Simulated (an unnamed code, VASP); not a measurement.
**ZrC: VASP beside the unnamed code**

File INCAR:

```
SYSTEM = ZrC
  ALGO = Normal
  EDIFF = 1E-6
  EDIFFG = -0.04
  ENCUT = 600
  GGA = PE
  IBRION = 2
  ISIF = 3
  ISMEAR = 0
  LASPH = .True.
  LCHARG = .False.
  LREAL = .False.
  LWAVE = .False.
  NELM = 60
  NSW = 90
  PREC = Accurate
  SIGMA = 0.1
```

Contents of KPOINTS:

```
k-points
0
Gamma
  6 6 6
  0 0 0
```

POSCAR

```
ZrC
1.0
    1.8170000000      1.0490454400      2.9895352100
   -1.8170000000      1.0490454400      2.9895352100
    0.0000000000     -2.0980908800      2.9895352100
Zr C
1 1
Direct
    0.0000000000      0.0000000000      0.0000000000
    0.7512433800      0.7512433800      0.7512433800
```

Input for the unnamed code:

```yaml
crystal:
  lattice:
    - [1.817, 1.04904544, 2.98953521]
    - [-1.817, 1.04904544, 2.98953521]
    - [0.0, -2.09809088, 2.98953521]
  atoms:
    - { symbol: Zr, position: [0.0, 0.0, 0.0] }
    - { symbol: C, position: [0.75124338, 0.75124338, 0.75124338] }
basis:
  ecutwfc: 420
kpoints:
  mp_grid: { grid: [6, 6, 6] }
hamiltonian:
  xc: pbe
scf:
  occupations: { method: gaussian, width: 0.1 }
  lower_state_search: "off"
output:
  forces: true
  stress: true
  eigenvalues: true
relax:
  adjacent_minimum: "off"
  f_tol: 0.04
  max_steps: 70
  cell: { stress_tol: 0.4 }
```

Alike in both runs: task relaxation of cell and atoms; functional PBE; k mesh 6 × 6 × 6; occupations gaussian, width 0.1 eV; no spin polarisation.

```csv
,VASP,unnamed code
version,VASP 6.6.1,unnamed code
potentials or method,"VASP PAW PBE potentials, release 64 (Zr_sv, C)","scalar-relativistic, plane waves, PAW"
plane-wave cutoff (eV),600,420
valence electrons in the cell,16,16
```

```tsv
	VASP	unnamed code	unnamed code less VASP
gap on the k mesh at the Fermi level, each at its own relaxed structure (eV)	0.54	0.54	+0.007
relaxed volume (Å³/atom)	16.47	16.48	+0.010
relaxed length of the cell vector where the two differ most in proportion (Å)	3.605	3.599	-0.0067
```

Time and hardware:

|  | VASP | unnamed code |
| --- | --- | --- |
| wall time | not given | 9.5 s |
| run on | 1 core | 1 thread |
| processor | AMD EPYC 9R45 (Zen 5) | AMD EPYC 7R43 (Zen 3) |
| launch command | `mpirun -np 1 vasp_std > vasp.out` | `dft run input.yaml --threads 1 --pin off --max-ram 2048MiB --backend cpu --events-out ev --progress --plain --runs-dir out` |

Each run was timed once on a host shared with other jobs, which can slow it. The unnamed code's time covers its whole relaxation, of 4 steps. The unnamed code was a development build.
